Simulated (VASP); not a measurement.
Here is a VASP 6.6.1 calculation.

Contents of INCAR:

```
SYSTEM = CuO
ALGO = Normal
EDIFF = 1E-6
ENCUT = 820
GGA = PS
GGA_COMPAT = .False.
ISIF = 2
ISMEAR = 0
LASPH = .True.
LCHARG = .False.
LREAL = .False.
LWAVE = .False.
NBANDS = 33
NELM = 120
PREC = Accurate
SIGMA = 0.1
```

Contents of KPOINTS:

```
k-points
0
Gamma
  10 10 6
  0 0 0
```

The input POSCAR:

```
CuO
1.0
    1.9909680000     -2.1535500000      0.0000000000
    1.9909680000      2.1535500000      0.0000000000
    0.0000000000      0.0000000000      5.1559280000
Cu O
2 2
Direct
    0.0000000000      0.5000000000      0.0000000000
    0.5000000000      0.0000000000      0.5000000000
    0.5000000000      0.5000000000      0.2500000000
    0.5000000000      0.5000000000      0.7500000000
```

Potentials or basis: VASP PAW PBE potentials, release 64 (Cu_sv_GW, O).

Launch:

```sh
$ cat potpaw_PBE.64/Cu_sv_GW/POTCAR potpaw_PBE.64/O/POTCAR > POTCAR
$ mpirun -np 1 vasp_std > vasp.out
```

Task: Predict the band gap on the k mesh.

Result: Zero (bands 25 and 26 overlap by 1.10 eV).

Task: Predict the pressure.

Result: -6.9 GPa.

Stress tensor (GPa, compression positive):
```
-5.43  0.00  0.00
 0.00 -7.01  0.00
 0.00  0.00 -8.13
```

Caveat: the cell stands under tension; the PAW data sets were made with another functional, which shifts forces and pressure a little; semilocal functionals often make such compounds metallic where correlation or magnetic order opens a gap, which also shifts bond lengths. With open d or f shells a metallic result of PBEsol can be an artefact of self-interaction; +U or a hybrid may open a gap.

Time and hardware: the PBEsol single point behind this (4 atoms in its input) took 5.3 min (wall time) on one MPI rank of Intel Xeon Platinum 8259CL (Skylake/Cascade Lake). The host was shared with other jobs, which can slow a run.
